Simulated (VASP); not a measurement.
## Ru: single point with r2SCAN

Crystal: Ru.

```
Ru
1.0
     2.70246    0.00000    0.00000
    -1.35123    2.34040    0.00000
     0.00000    0.00000    4.26584
Ru
2
Direct
  0.33333 0.66667 0.25000
  0.66667 0.33333 0.75000
```

```yaml
Program: VASP 6.6.1
Task: single point
Functional: r2SCAN
Potentials_or_basis: VASP PAW PBE potentials, release 64 (Ru_pv)
Cutoff: 550 eV
k_mesh: 18 × 18 × 10
Occupations: gaussian, width 0.1 eV
Spin: no spin polarisation
Dipole_correction: no
Further_INCAR_settings: ALGO = Normal; EDIFF = 1e-06; NBANDS = 21
```

```
Pressure               : 1.5 GPa
Band gap on the k mesh : zero (bands 14 and 15 overlap by 3.29 eV)
```

Stress tensor (GPa, compression positive):
```
1.45 0.00 0.00
0.00 1.45 0.00
0.00 0.00 1.65
```

Levels at points of the mesh, in eV from the Fermi level:
| k point | band 11 | band 12 | band 13 | band 14 | band 15 | band 16 | band 17 | band 18 |
| --- | --- | --- | --- | --- | --- | --- | --- | --- |
| (0.00, 0.00, 0.00) | -2.51 | -2.00 | -2.00 | -1.49 | -1.49 | 1.25 | 1.25 | 1.40 |
| (0.50, 0.00, 0.00) | -2.17 | -1.88 | -1.57 | 1.49 | 1.93 | 2.03 | 4.27 | 6.46 |
| (0.00, 0.00, 0.50) | -2.91 | -2.91 | -2.83 | -2.83 | 0.58 | 0.58 | 0.58 | 0.58 |
| (0.50, 0.00, 0.50) | -1.12 | -1.12 | 0.48 | 0.48 | 1.76 | 1.76 | 3.57 | 3.57 |

It took 5.2 min on 1 thread of Intel Xeon 8481C (shared host), peak memory 0.24 GiB.

Caveat: the PAW data sets were made with another functional, which shifts forces and pressure a little.
